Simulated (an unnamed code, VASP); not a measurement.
## CaSe in VASP and in the unnamed code

```
CELL_PARAMETERS angstrom
-0.10132 2.95524 2.95524
2.95524 -0.10132 2.95524
2.95524 2.95524 -0.10132
ATOMIC_POSITIONS crystal
Ca 0.00000 0.00000 0.00000
Se 0.50000 0.50000 0.50000
```

Change from the starting cell: epitaxial_111 strain +3.0%.

Alike in both runs: task single point; functional PBE; k mesh 8 × 8 × 8; occupations fermi-dirac, width 0.02 eV; no spin polarisation.

|  | VASP | unnamed code |
| --- | --- | --- |
| version | VASP 6.6.1 | unnamed code |
| potentials or method | VASP PAW PBE potentials, release 64 (Ca_sv, Se) | plane waves, PAW |
| plane-wave cutoff (eV) | 520 | 420 |
| valence electrons in the cell | 16 | 26 |

|  | VASP | unnamed code | unnamed code less VASP |
| --- | --- | --- | --- |
| gap on the k mesh at the Fermi level (eV) | 1.95 | 1.95 | +0.008 |
| pressure (GPa) | -1.1 | -1.2 | -0.14 |
| traceless stress, the component that is largest in VASP (GPa) | 0.83 | 0.84 | +0.004 |

With one functional, cell and mesh, what is left measures potentials, basis and numerics. VASP's potentials hold 16 valence electrons a cell and the unnamed code's 26, so a difference there can come from the potentials and not from the codes.

Cost of the runs:

|  | VASP | unnamed code |
| --- | --- | --- |
| wall time | not given | 2.4 s |
| run on | 1 core | 2 threads |
| processor | virtual AMD Turin | Arm Neoverse V1 |
| launch command | `mpirun -np 1 vasp_std > vasp.out` | `dft run input.yaml --threads 2 --pin off --max-ram 2211MiB --backend cpu --events-out ev --progress --plain --runs-dir out` |

Each run was timed once on a shared host, so it is rough. A run may also have computed things that aren't shown. The unnamed code was a development build. These times show the scale of the cost.
